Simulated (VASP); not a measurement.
Here is a VASP 6.6.1 calculation.

Contents of INCAR:

```
SYSTEM = Zr3SiO8
PREC = Accurate
ENCUT = 520
EDIFF = 1E-7
ISMEAR = 0
SIGMA = 0.1
LREAL = .FALSE.
LASPH = .TRUE.
NELM = 100
ALGO = Normal
ISIF = 2
LWAVE = .FALSE.
LCHARG = .TRUE.
GGA = PE
LELF = .TRUE.
LVHAR = .TRUE.
NBANDS = 56
```

Contents of KPOINTS:

```
regular mesh
0
G
  2 2 2
  0 0 0
```

The input POSCAR:

```
Zr3SiO8
1.0
    6.0799429755     -0.0016265876      0.0087456153
   -0.0017390041      6.0622939435     -0.0087075377
    0.0126374124     -0.0126624173      8.6692684955
Zr Si O
3 1 8
Direct
    0.5141859736     -0.0131940230      0.2748770848
    0.9884904678      0.5161740222      0.7255501943
    0.4865240891      0.4846483091      1.0002877764
    0.0134419428      0.0153584030      0.4994831008
    0.0125965630      0.7930733298      0.6072559728
    0.5104866274      0.2021909491      0.1079676064
    0.0119852644      0.2410763748      0.6044998344
    0.5132379399      0.7066591876      0.1644059333
    0.2384237771      0.0138813221      0.3942772520
    0.7119174218      0.5152335461      0.8394299807
    0.7909744668      0.0135564979      0.3924590002
    0.2077354662      0.5113420814      0.8895062639
```

Potentials or basis: VASP PAW PBE potentials, release 64 (Zr_sv, Si, O).

Launch:

```console
$ cat potpaw_PBE.64/Zr_sv/POTCAR potpaw_PBE.64/Si/POTCAR potpaw_PBE.64/O/POTCAR > POTCAR
$ mpirun -np 1 vasp_std > vasp.out
```

Question: Predict the pressure.

Answer: 0.1 GPa.

Question: What does it give for the band gap on the k mesh?

Answer: 4.59 eV.

Stress tensor (GPa, compression positive):
```
 0.12  0.03 -0.01
 0.03  0.18  0.01
-0.01  0.01  0.08
```

Caveat: the k points lie up to 0.52 Å⁻¹ apart. A k mesh can miss the band edges.

Time and hardware: a run of the PBE single point behind this (12 atoms in its input) took 2.5 min (wall time) on one MPI rank of Intel Xeon Platinum 8488C (Sapphire Rapids). The host was shared, so the time is rough.
